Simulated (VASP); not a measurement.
Set up this calculation in VASP 6.6.1, as the native input.

- Task: single point
- Functional: PBE
- Potentials or basis: VASP PAW PBE potentials, release 64 (S, Be)
- Cutoff: 520 eV
- k mesh: 9 × 9 × 9
- Occupations: fermi-dirac, width 0.05 eV
- Spin: no spin polarisation
- Dipole correction: no
- Further INCAR settings: ALGO = Normal; EDIFF = 1e-06; NBANDS = 11

The structure of BeS lies in POSCAR:

```
BeS
1.0
    0.0000000000      2.4250000000      2.4250000000
    2.4250000000      0.0000000000      2.4250000000
    2.4250000000      2.4250000000      0.0000000000
S Be
1 1
Direct
    0.7546250000      0.7595160000      0.7327580000
   -0.0024890000     -0.0094740000      0.0016710000
```

This cell differs from its parent crystal: atoms moved at random.

These files were run (other wordings do the same):

INCAR

```
ALGO = Normal
EDIFF = 1E-6
ENCUT = 520
GGA = PE
ISIF = 2
ISMEAR = -1
LASPH = True
LCHARG = True
LELF = True
LREAL = False
LVHAR = True
LWAVE = False
NBANDS = 11
NELM = 80
PREC = Accurate
SIGMA = 0.05
```

KPOINTS

```
k-points
0
Gamma
  9 9 9
```

Potentials or basis: VASP PAW PBE potentials, release 64 (S, Be).

The run is started by

```console
$ cat potpaw_PBE.64/S/POTCAR potpaw_PBE.64/Be/POTCAR > POTCAR
$ mpirun -np 1 vasp_std > vasp.out
```

It gave:

```json
{
 "Pressure": "1.8 GPa",
 "Largest force": "0.587 eV/Å",
 "Band gap on the k mesh": "2.97 eV (least direct gap 5.37 eV)"
}
```

Caveat: the cell differs from its parent crystal (atoms moved at random); an odd mesh through Γ misses points on the zone boundary, where band edges can lie.

Wall time 3 min on 1 thread of Intel Xeon 8259CL (shared host), peak memory 0.24 GiB.
